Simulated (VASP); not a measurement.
# TaF3 (P1) in VASP: a series of runs

TaF3 is run at these levels: PBE; tasks: single point.

Everything below comes from runs of VASP 6.6.1. Logs are shortened: lines on timing, memory, paths and dates and some standing lists are left out, and cuts for length are marked.

**1. The cell of the first run**

The typed cell holds 4 atoms: a = 3.901 Å, b = 3.901 Å, c = 3.901 Å, α = 90.00°, β = 90.00°, γ = 90.00°.

**2. Single point, PBE**

Contents of INCAR:

```
SYSTEM = TaF3
  PREC = Accurate
  ENCUT = 600
  EDIFF = 1E-6
  ISMEAR = -1
  SIGMA = 0.1
  LREAL = .FALSE.
  LASPH = .TRUE.
  NELM = 120
  ALGO = Normal
  ISIF = 2
  LWAVE = .FALSE.
  LCHARG = .FALSE.
  GGA = PE
  NBANDS = 24
  GGA_COMPAT = .FALSE.
```

Contents of KPOINTS:

```
Automatic mesh
0
G
  3 3 3
  0 0 0
```

Contents of POSCAR:

```
TaF3
1.0
    3.9012000000      0.0000000000      0.0000000000
    0.0000000000      3.9012000000      0.0000000000
    0.0000000000      0.0000000000      3.9012000000
Ta F
1 3
Direct
   -0.0026548556      0.0001303907      0.0011703497
    0.5150296500      0.0017916595      0.0021776599
   -0.0095035724      0.4914309729     -0.0136360076
    0.0197589969      0.0055357075      0.5003115956
```

Potentials or basis: VASP PAW PBE potentials, release 64 (Ta_pv, F).

Started as:

```bash
$ cat potpaw_PBE.64/Ta_pv/POTCAR potpaw_PBE.64/F/POTCAR > POTCAR
$ mpirun -np 1 vasp_std > vasp.out
```

OUTCAR:

```text
SYSTEM = TaF3
   PREC = Accurate
   ENCUT = 600
   EDIFF = 1E-6
   ISMEAR = -1
   LREAL = .FALSE.
   LASPH = .TRUE.
   NELM = 120
   ISIF = 2
   GGA = PE

 ion  position               nearest neighbor table
   1  0.997  0.000  0.001-   2 1.88   3 1.92   4 1.95   4 1.96   3 1.99   2 2.02
   2  0.515  0.002  0.002-   1 1.88   1 2.02
   3  0.990  0.491  0.986-   1 1.92   1 1.99
   4  0.020  0.006  0.500-   1 1.95   1 1.96

  LATTYP: Found a simple cubic cell.
 ALAT       =     3.9012000000

  Lattice vectors:

 A1 = (   3.9012000000,   0.0000000000,   0.0000000000)
 A2 = (   0.0000000000,   3.9012000000,   0.0000000000)
 A3 = (   0.0000000000,   0.0000000000,   3.9012000000)

Analysis of symmetry for initial positions (statically):
=====================================================================
 Subroutine PRICEL returns:
 Original cell was already a primitive cell.

 Routine SETGRP: Setting up the symmetry group for a
 simple cubic supercell.

 Subroutine GETGRP returns: Found  1 space group operations
 (whereof  1 operations were pure point group operations)
 out of a pool of 48 trial point group operations.

The static configuration has the point symmetry C_1 .

Analysis of symmetry for dynamics (positions and initial velocities):
=====================================================================
 Subroutine PRICEL returns:
 Original cell was already a primitive cell.

 Routine SETGRP: Setting up the symmetry group for a
 simple cubic supercell.

 Subroutine GETGRP returns: Found  1 space group operations
 (whereof  1 operations were pure point group operations)
 out of a pool of 48 trial point group operations.

The dynamic configuration has the point symmetry C_1 .

 Subroutine INISYM returns: Found  1 space group operations
 (whereof  1 operations are pure point group operations),
 and found     1 'primitive' translations

----------------------------------------------------------------------------------------

                                     Primitive cell

  volume of cell :      59.3738

  direct lattice vectors                    reciprocal lattice vectors
     3.901200000  0.000000000  0.000000000     0.256331385  0.000000000  0.000000000
     0.000000000  3.901200000  0.000000000     0.000000000  0.256331385  0.000000000
     0.000000000  0.000000000  3.901200000     0.000000000  0.000000000  0.256331385

  length of vectors
     3.901200000  3.901200000  3.901200000     0.256331385  0.256331385  0.256331385

  position of ions in fractional coordinates (direct lattice)
     0.997345144  0.000130391  0.001170350
     0.515029650  0.001791660  0.002177660
     0.990496428  0.491430973  0.986363992
     0.019758997  0.005535708  0.500311596

  ion indices of the primitive-cell ions
   primitive index   ion index
                 1           1
                 2           2
                 3           3
                 4           4

----------------------------------------------------------------------------------------

 KPOINTS: Automatic mesh

Automatic generation of k-mesh.
 Grid dimensions read from file:
 generate k-points for:    3    3    3

 Generating k-lattice:

  Cartesian coordinates                     Fractional coordinates (reciprocal lattice)
     0.085443795  0.000000000  0.000000000     0.333333333  0.000000000  0.000000000
     0.000000000  0.085443795  0.000000000     0.000000000  0.333333333  0.000000000
     0.000000000  0.000000000  0.085443795     0.000000000  0.000000000  0.333333333

  Length of vectors
     0.085443795  0.085443795  0.085443795

  Shift w.r.t. Gamma in fractional coordinates (k-lattice)
     0.000000000  0.000000000  0.000000000

 Subroutine IBZKPT returns following result:
 ===========================================

 Found     14 irreducible k-points:

 Following reciprocal coordinates:
            Coordinates               Weight
  0.000000  0.000000  0.000000      1.000000
  0.333333  0.000000  0.000000      2.000000
  0.000000  0.333333  0.000000      2.000000
  0.000000  0.000000  0.333333      2.000000
  0.333333  0.333333  0.000000      2.000000
  0.000000  0.333333  0.333333      2.000000
  0.333333  0.000000  0.333333      2.000000
 -0.333333  0.333333  0.000000      2.000000
 -0.333333  0.000000  0.333333      2.000000
  0.000000 -0.333333  0.333333      2.000000
  0.333333  0.333333  0.333333      2.000000
 -0.333333  0.333333  0.333333      2.000000
 -0.333333 -0.333333  0.333333      2.000000
  0.333333 -0.333333  0.333333      2.000000
   k-points           NKPTS =     14   k-points in BZ     NKDIM =     14   number of bands    NBANDS=     24
   number of dos      NEDOS =    301   number of ions     NIONS =      4
   total plane-waves  NPLWV =  32768
   dimension x,y,z NGX =    32 NGY =   32 NGZ =   32
   dimension x,y,z NGXF=    64 NGYF=   64 NGZF=   64
   ions per type =               1   3
   NGX,Y,Z   is equivalent  to a cutoff of  13.64, 13.64, 13.64 a.u.
   NGXF,Y,Z  is equivalent  to a cutoff of  27.27, 27.27, 27.27 a.u.
 SYSTEM =  TaF3
   PREC   = accura    normal or accurate (medium, high low for compatibility)
   ISTART =      0    job   : 0-new  1-cont  2-samecut
   ICHARG =      2    charge: 1-file 2-atom 10-const
   ISPIN  =      1    spin polarized calculation?
   LNONCOLLINEAR =      F non collinear calculations
   LSORBIT =      F    spin-orbit coupling
   LASPH  =      T    aspherical Exc in radial PAW
   ENCUT  =  600.0 eV  44.10 Ry    6.64 a.u.   7.79  7.79  7.79*2*pi/ulx,y,z
   NELM   =    120;   NELMIN=  2; NELMDL= -5     # of ELM steps
   EDIFF  = 0.1E-05   stopping-criterion for ELM
   LREAL  =      F    real-space projection
   EDIFFG = 0.1E-04   stopping-criterion for IOM
   NSW    =      0    number of steps for IOM
   IBRION =     -1    ionic relax: 0-MD 1-quasi-New 2-CG
   NFREE  =      0    steps in history (QN), initial steepest desc. (CG)
   ISIF   =      2    stress and relaxation
   ISYM   =      2    0-nonsym 1-usesym 2-fastsym
   POTIM  = 0.5000    time-step for ionic-motion
   TEBEG  =    0.0;   TEEND  =   0.0 temperature during run
   PSTRESS=    0.0 pullay stress
   NELECT =      32.0000    total number of electrons
   NUPDOWN=      -1.0000    fix difference up-down
   EMIN   =  10.00;   EMAX   =-10.00  energy-range for DOS
   EFERMI =   0.00;   METHOD = LEGACY
   ISMEAR =    -1;   SIGMA  =   0.10  broadening in eV -4-tet -1-fermi 0-gaus
   EFERMI_NEDOS =   21; number of points for ismear=-14 and -15
   IALGO  =     38    algorithm
   IMIX   =      4    mixing-type and parameters
     AMIX     =   0.40;   BMIX     =  1.00
     AMIX_MAG =   1.60;   BMIX_MAG =  1.00
  volume/ion in A,a.u.               =      14.84       100.17
  Fermi-wavevector in a.u.,A,eV,Ry     =   1.332273  2.517631 24.149685  1.774952
  Thomas-Fermi vector in A             =   2.461221
   LORBIT       =      0    0 simple, 1 ext, 2 COOP (PROOUT), +10 PAW based schemes
   GGA     = PE    functional components
   LHFCALC =     F    Hartree Fock is set to
   AEXX    =    0.0000 exact exchange contribution
   IVDW    =     0    specifies the selected vdW correction
   LEPSILON=     F    determine dielectric tensor
   LRPA    =     F    only Hartree local field effects (RPA)
 non-spin polarized calculation
  energy-cutoff  :      600.00
  volume of cell :       59.37
 maximum number of plane-waves:      2003
   NGX = 15   NGY = 15   NGZ = 15

 number of electron      31.9999996 magnetization

 Free energy of the ion-electron system (eV)
  ---------------------------------------------------
  ext. energy  EPLUGINS =         0.00000000
  ---------------------------------------------------
  free energy    TOTEN  =       -25.84281053 eV

  energy without entropy =      -25.66615978  energy(sigma->0) =      -25.75448516

 E-fermi :   4.9348     XC(G=0):  -9.0604

 val. band max:        4.9303240322   @ k =   0.3333   0.0000   0.3333
 cond. band min:       4.9406215897   @ k =  -0.3333   0.3333   0.0000
 fundamental gap:      0.0102975575
 Fermi energy:         4.9347843644

 k-point     1 :       0.0000    0.0000    0.0000
  band No.  band energies     occupation
      1     -32.2354      2.00000
      2     -32.1733      2.00000
      3     -32.1611      2.00000
      4     -24.1161      2.00000
      5     -23.7978      2.00000
      6     -23.7507      2.00000
[... 16 lines left out ...]
     23      13.5769      0.00000
     24      13.8170      0.00000

 k-point     2 :       0.3333    0.0000    0.0000
  band No.  band energies     occupation
      1     -32.5177      2.00000
      2     -32.1688      2.00000
      3     -32.1567      2.00000
      4     -23.9742      2.00000
      5     -23.7460      2.00000
      6     -23.0253      2.00000
[... 16 lines left out ...]
     23      14.3232      0.00000
     24      14.7406      0.00000

 k-point     3 :       0.0000    0.3333    0.0000
  band No.  band energies     occupation
      1     -32.4446      2.00000
      2     -32.2309      2.00000
      3     -32.1663      2.00000
      4     -24.0263      2.00000
      5     -23.7770      2.00000
      6     -22.9470      2.00000
[... 16 lines left out ...]
     23      14.3176      0.00000
     24      14.4946      0.00000
[... 244 lines left out ...]
 k-point    13 :      -0.3333   -0.3333    0.3333
  band No.  band energies     occupation
      1     -32.5082      2.00000
      2     -32.4444      2.00000
      3     -32.4311      2.00000
      4     -23.0504      2.00000
      5     -22.9561      2.00000
      6     -22.9199      2.00000
[... 16 lines left out ...]
     23      12.0843      0.00000
     24      12.1764      0.00000

 k-point    14 :       0.3333   -0.3333    0.3333
  band No.  band energies     occupation
      1     -32.5081      2.00000
      2     -32.4443      2.00000
      3     -32.4312      2.00000
      4     -23.0500      2.00000
      5     -22.9563      2.00000
      6     -22.9201      2.00000
[... 16 lines left out ...]
     23      12.0899      0.00000
     24      12.1786      0.00000

------------------------ aborting loop because EDIFF is reached ----------------------------------------

  FORCE on cell =-STRESS in cart. coord.  units (eV):
  Direction    XX          YY          ZZ          XY          YZ          ZX
  --------------------------------------------------------------------------------------
  -------------------------------------------------------------------------------------
  Total       10.4901159     10.3334755     10.0648780     -0.0299859     -0.0420532     -0.0069075
  in kB      283.0715494    278.8446727    271.5966750     -0.8091581     -1.1347893     -0.1863967
  external PRESSURE =     277.8376324 kB  Pullay stress =       0.0000000 kB

 VOLUME and BASIS-vectors are now :
 -----------------------------------------------------------------------------
  energy-cutoff  :      600.00
  volume of cell :       59.37
      direct lattice vectors                 reciprocal lattice vectors
     3.901200000  0.000000000  0.000000000     0.256331385  0.000000000  0.000000000
     0.000000000  3.901200000  0.000000000     0.000000000  0.256331385  0.000000000
     0.000000000  0.000000000  3.901200000     0.000000000  0.000000000  0.256331385

 POSITION                                       TOTAL-FORCE (eV/Angst)
 -----------------------------------------------------------------------------------
      3.89084      0.00051      0.00457         2.681074     -1.176007     -0.254084
      2.00923      0.00699      0.00850        -2.561100     -0.023287     -0.000114
      3.86412      1.91717      3.84800         0.031381      1.247866      0.129138
      0.07708      0.02160      1.95182        -0.151354     -0.048571      0.125059
 -----------------------------------------------------------------------------------
    total drift:                                0.001370      0.001665      0.000925

  FREE ENERGIE OF THE ION-ELECTRON SYSTEM (eV)
  ---------------------------------------------------
  free  energy   TOTEN  =       -25.8428105344 eV

  energy  without entropy=      -25.6661597794  energy(sigma->0) =      -25.75448516
```

Wall time 19 s (1 thread of Intel Xeon 6975P-C (Granite Rapids), shared host); peak memory 0.18 GiB.

Results:

```
Free energy            : -25.8428 eV
Pressure               : 27.8 GPa
Largest force          : 2.939 eV/Å
Band gap on the k mesh : zero (band 16 reaches 5.87 eV, above the bottom of band 17 at 3.73 eV)
```

Forces in eV/Å, atoms in the order of the input:
```
Ta   2.681 -1.176 -0.254
F   -2.561 -0.023  0.000
F    0.031  1.248  0.129
F   -0.151 -0.049  0.125
```

Levels at points of the mesh, in eV from the Fermi level:
| k point | band 12 | band 13 | band 14 | band 15 | band 16 | band 17 | band 18 | band 19 | band 20 | band 21 |
| --- | --- | --- | --- | --- | --- | --- | --- | --- | --- | --- |
| (0.00, 0.00, 0.00) | -9.20 | -9.17 | -9.16 | -9.14 | -1.22 | -1.21 | -1.17 | -0.48 | 2.61 | 2.63 |

Caveat: the k points lie up to 0.54 Å⁻¹ apart; spin-orbit coupling is left out, which moves the levels of the heavy elements; forces of over 1 eV/Å act on the atoms, so gaps and moduli don't describe the material at rest.

**3. Single point, PBE**

Contents of INCAR:

```
SYSTEM = TaF3
ALGO = Normal ; EDIFF = 1E-6
ENCUT = 600 ; GGA = PE
GGA_COMPAT = .FALSE. ; ISIF = 2
ISMEAR = -1 ; LASPH = .TRUE.
LCHARG = .FALSE. ; LREAL = .FALSE.
LWAVE = .FALSE. ; NBANDS = 24
NELM = 120 ; PREC = Accurate
SIGMA = 0.1
```

Contents of KPOINTS:

```
k-points
0
G
  3 3 3
  0 0 0
```

Contents of POSCAR:

```
TaF3
1.0
    3.9012000000      0.0000000000      0.0000000000
    0.0000000000      3.9012000000      0.0000000000
    0.0000000000      0.0000000000      3.9012000000
Ta F
1 3
Direct
   -0.0028132431      0.0000850360      0.0012874187
    0.5154635625      0.0019810233      0.0024198381
   -0.0105439885      0.4910811474     -0.0150891166
    0.0218738710      0.0061281991      0.5004075290
```

Potentials or basis: VASP PAW PBE potentials, release 64 (Ta_pv, F).

Started as:

```bash
$ cat potpaw_PBE.64/Ta_pv/POTCAR potpaw_PBE.64/F/POTCAR > POTCAR
$ mpirun -np 1 vasp_std > vasp.out
```

It took 19 s on 1 thread of Intel Xeon 6975P-C (Granite Rapids), shared host; peak memory 0.18 GiB.

The run converged. Its results:

| Quantity | Value |
| --- | --- |
| Free energy | -25.8328 eV |
| Pressure | 27.8 GPa |
| Largest force | 3.034 eV/Å |
| Band gap on the k mesh | zero (band 16 reaches 5.86 eV, above the bottom of band 17 at 3.73 eV) |

Forces in eV/Å, atoms in the order of the input:
```
Ta   2.769 -1.211 -0.267
F   -2.649 -0.027 -0.001
F    0.034  1.292  0.140
F   -0.154 -0.054  0.129
```

Stress tensor (GPa, compression positive):
```
28.29 -0.10 -0.02
-0.10 27.96 -0.13
-0.02 -0.13 27.15
```

Levels at points of the mesh, in eV from the Fermi level:
```csv
k point,band 14,band 15,band 16,band 17,band 18,band 19
"(0.00, 0.00, 0.00)",-9.16,-9.14,-1.22,-1.20,-1.16,-0.48
```

Caveat: the k points lie up to 0.54 Å⁻¹ apart; spin-orbit coupling is left out, which moves the levels of the heavy elements; forces of over 1 eV/Å act on the atoms, so gaps and moduli don't describe the material at rest.

**4. Single point, PBE**

Contents of INCAR:

```
SYSTEM = TaF3
  PREC = Accurate
  ENCUT = 600
  EDIFF = 1E-6
  ISMEAR = -1
  SIGMA = 0.1
  LREAL = .FALSE.
  LASPH = .TRUE.
  NELM = 120
  ALGO = Normal
  ISIF = 2
  LWAVE = .FALSE.
  LCHARG = .FALSE.
  GGA = PE
  NBANDS = 24
  GGA_COMPAT = .FALSE.
```

Contents of KPOINTS:

```
regular mesh
0
G
  3 3 3
  0 0 0
```

Contents of POSCAR:

```
TaF3
1.0
    3.9012000000      0.0000000000      0.0000000000
    0.0000000000      3.9012000000      0.0000000000
    0.0000000000      0.0000000000      3.9012000000
Ta F
1 3
Direct
   -0.0029353380      0.0000239182      0.0014008890
    0.5155679502      0.0021669094      0.0026617591
   -0.0115800488      0.4908919812     -0.0165238320
    0.0239682332      0.0067136491      0.5005196005
```

Started as:

```bash
$ cat potpaw_PBE.64/Ta_pv/POTCAR potpaw_PBE.64/F/POTCAR > POTCAR
$ mpirun -np 1 vasp_std > vasp.out
```

It took 19 s on 1 thread of Intel Xeon 6975P-C (Granite Rapids), shared host; peak memory 0.18 GiB.

It converged, with:

```
Free energy            : -25.8273 eV
Pressure               : 27.8 GPa
Largest force          : 3.067 eV/Å
Band gap on the k mesh : zero (band 16 reaches 5.85 eV, above the bottom of band 17 at 3.74 eV)
```

Forces in eV/Å, atoms in the order of the input:
```
Ta   2.800 -1.220 -0.276
F   -2.682 -0.031 -0.002
F    0.036  1.311  0.149
F   -0.154 -0.059  0.129
```

Stress tensor (GPa, compression positive):
```
28.17 -0.11 -0.03
-0.11 28.02 -0.13
-0.03 -0.13 27.13
```

Levels at points of the mesh, in eV from the Fermi level:
```tsv
k point	band 12	band 13	band 14	band 15	band 16	band 17	band 18	band 19	band 20	band 21
(0.00, 0.00, 0.00)	-9.20	-9.16	-9.16	-9.13	-1.22	-1.19	-1.15	-0.48	2.61	2.63
```

Caveat: the k points lie up to 0.54 Å⁻¹ apart; spin-orbit coupling is left out, which moves the levels of the heavy elements; forces of over 1 eV/Å act on the atoms, so gaps and moduli don't describe the material at rest.
